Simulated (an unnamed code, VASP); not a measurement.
## KBr in VASP and in the unnamed code

```
K Br
1.0
     0.00000    3.33527    3.29664
     3.33527    0.00000    3.29664
     3.33527    3.33527    0.00000
K Br
1 1
Direct
  0.00000 0.00000 0.00000
  0.50000 0.50000 0.50000
```

Change from the starting cell: epitaxial_xy strain +1.0%.

Alike in both runs: task single point; functional HSE06; k mesh 4 × 4 × 4; no spin polarisation.

|  | VASP | unnamed code |
| --- | --- | --- |
| version | VASP 6.6.1 | unnamed code |
| potentials or method | VASP PAW PBE potentials, release 64 (K_sv, Br) | plane waves, PAW |
| plane-wave cutoff (eV) | 520 | 420 |
| occupations | gaussian, width 0.01 eV | fixed |
| valence electrons in the cell | 16 | 16 |

```tsv
	VASP	unnamed code	unnamed code less VASP
gap on the k mesh at the Fermi level (eV)	5.54	5.54	+0.003
pressure (GPa)	0.2	0.2	-0.02
traceless stress, the component that is largest in VASP (GPa)	0.23	0.23	-0.003
```

The unnamed code's warnings: stress exchange threshold loose, stress scf threshold loose.

Cost of the runs:

|  | VASP | unnamed code |
| --- | --- | --- |
| wall time | not given | 76 s |
| run on | 1 core | 2 threads |
| processor | Intel Xeon Platinum 8488C (Sapphire Rapids) | not recorded |
| launch command | `mpirun -np 1 vasp_std > vasp.out` | `dft run input.yaml --threads 2 --pin off --max-ram 2211MiB --backend cpu --events-out ev --progress --plain --runs-dir out` |

Each time is that of a single run on a shared host, so it is rough. A time includes anything else that the run computed. The unnamed code was a development build. These times show the scale of the cost.
